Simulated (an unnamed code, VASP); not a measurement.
# Li27H26I in VASP and in the unnamed code

```xyz
54
Lattice="0.0000 6.0259 6.0259 6.0259 0.0000 6.0259 6.0259 6.0259 0.0000" Properties=species:S:1:pos:R:3 pbc="T T T"
Li   -0.0064   -0.0064   -0.0064
Li    2.0086    2.0086   -0.3849
Li    4.0236    4.0236   -0.0064
Li    2.0086   -0.3849    2.0086
Li    4.4021    2.0086    2.0086
Li    6.0163    4.0268    2.0086
Li    4.0236   -0.0064    4.0236
Li    6.0163    2.0086    4.0268
Li    8.0345    4.0268    4.0268
Li   -0.3849    2.0086    2.0086
Li    2.0086    4.4021    2.0086
Li    4.0268    6.0163    2.0086
Li    2.0086    2.0086    4.4021
Li    4.0236    4.0236    4.0236
Li    6.0195    6.0195    4.0236
Li    4.0268    2.0086    6.0163
Li    6.0195    4.0236    6.0195
Li    8.0345    6.0163    6.0163
Li   -0.0064    4.0236    4.0236
Li    2.0086    6.0163    4.0268
Li    4.0268    8.0345    4.0268
Li    2.0086    4.0268    6.0163
Li    4.0236    6.0195    6.0195
Li    6.0163    8.0345    6.0163
Li    4.0268    4.0268    8.0345
Li    6.0163    6.0163    8.0345
Li    8.0345    8.0345    8.0345
I     2.0086    2.0086    2.0086
H     4.1032    4.1032    2.0086
H     5.9399    5.9399    2.0086
H     4.1032    2.0086    4.1032
H     6.0339    4.0092    4.0092
H     8.0345    5.9399    4.1032
H     5.9399    2.0086    5.9399
H     8.0345    4.1032    5.9399
H    10.0351    6.0339    6.0339
H     2.0086    4.1032    4.1032
H     4.0092    6.0339    4.0092
H     5.9399    8.0345    4.1032
H     4.0092    4.0092    6.0339
H     6.0339    6.0339    6.0339
H     8.0345    8.0345    6.1348
H     5.9399    4.1032    8.0345
H     8.0345    6.1348    8.0345
H     9.9342    8.0345    8.0345
H     2.0086    5.9399    5.9399
H     4.1032    8.0345    5.9399
H     6.0339   10.0351    6.0339
H     4.1032    5.9399    8.0345
H     6.1348    8.0345    8.0345
H     8.0345    9.9342    8.0345
H     6.0339    6.0339   10.0351
H     8.0345    8.0345    9.9342
H    10.0351   10.0351   10.0351
```

Alike in both runs: functional PBE; k mesh 3 × 3 × 3; occupations fermi-dirac, width 0.01 eV; no spin polarisation.

The unnamed code relaxed the structure, and its values are those at the end. VASP's run is a single point on that final structure, the one shown.

|  | VASP | unnamed code |
| --- | --- | --- |
| version | VASP 6.6.1 | unnamed code |
| potentials or method | VASP PAW PBE potentials, release 64 (Li_sv, I, H) | plane-wave PAW, scalar-relativistic |
| plane-wave cutoff (eV) | 520 | 420 |
| valence electrons in the cell | 114 | 124 |

|  | VASP | unnamed code | unnamed code less VASP |
| --- | --- | --- | --- |
| gap on the k mesh at the Fermi level (eV) | 3.47 | 3.47 | +0.004 |

With one functional, cell and mesh, what is left measures potentials, basis and numerics. VASP's potentials hold 114 valence electrons a cell and the unnamed code's 124, so a difference there can come from the potentials and not from the codes. The unnamed code's warnings: stress scf threshold loose.

Spin-orbit coupling is off throughout. Noted on VASP's run: the cutoff is under 1.25 times that of the potentials, so the pressure is a little rough.

Cost of the runs:

- unnamed code: 50 s of wall time on 1 thread of an Intel Xeon 6975P-C (Granite Rapids), started by `dft run input.yaml --threads 1 --pin off --max-ram 3072MiB --backend cpu --events-out ev --progress --plain --runs-dir out`.

Each time is that of a single run on a shared host, so it is rough. The unnamed code's time covers its whole relaxation, of 7 steps. The unnamed code was a development build.
